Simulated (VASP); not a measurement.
Write the native input for VASP 6.6.1 that does the following.

* Task: single point
* Functional: PBE
* Potentials or basis: VASP PAW PBE potentials, release 64 (Ho_3, O), 4f in core
* Cutoff: 600 eV
* k mesh: 6 × 6 × 2
* Occupations: gaussian, width 0.1 eV
* Spin: no spin polarisation
* Dipole correction: no
* Further INCAR settings: ALGO = Normal; EDIFF = 1e-06; NBANDS = 22

The structure of HoO3 lies in POSCAR:

```
HoO3
1.0
    2.9476618300      0.0000000000      0.0000000000
    0.0000000000      2.9476618300      0.0000000000
    0.0000000000      0.0000000000      7.6662390200
Ho O
1 3
Direct
    0.0000000000      0.0000000000      0.0000000000
    0.5000000000      0.5000000000      0.7648133600
    0.0000000000      0.0000000000      0.5000000000
    0.5000000000      0.5000000000      0.2351866400
```

The cell was generated, and may not be a known phase.

These files were run (other wordings do the same):

INCAR

```
PREC = Accurate
ENCUT = 600
EDIFF = 1E-6
ISMEAR = 0
SIGMA = 0.1
LREAL = F
LASPH = T
NELM = 200
ALGO = Normal
ISIF = 2
LWAVE = F
LCHARG = F
GGA = PE
NBANDS = 22
GGA_COMPAT = F
LMAXMIX = 6
```

KPOINTS

```
Automatic mesh
0
Gamma
  6 6 2
```

Potentials or basis: VASP PAW PBE potentials, release 64 (Ho_3, O), 4f in core.

Command:

```bash
$ cat potpaw_PBE.64/Ho_3/POTCAR potpaw_PBE.64/O/POTCAR > POTCAR
$ mpirun -np 1 vasp_std > vasp.out
```

It gave:

The pressure is -15.7 GPa and the largest force is 4.209 eV/Å. The band gap on the k mesh is zero (an odd number of electrons rules out a gap without spin polarisation).

Caveat: the k points lie up to 0.41 Å⁻¹ apart, too coarse for converged energies and pressures of a metal; spin-orbit coupling is left out, which moves the levels of the heavy elements; the 4f electrons are frozen in the core, so they carry no moment and show no levels; an odd number of electrons without spin polarisation forces a metal; a magnetic or distorted state may lie lower; the run has no spin polarisation.

Run time: 50 s on 1 thread of Intel(R) Xeon(R) Platinum 8488C (Sapphire Rapids), on a shared host, peak memory 0.2 GiB.
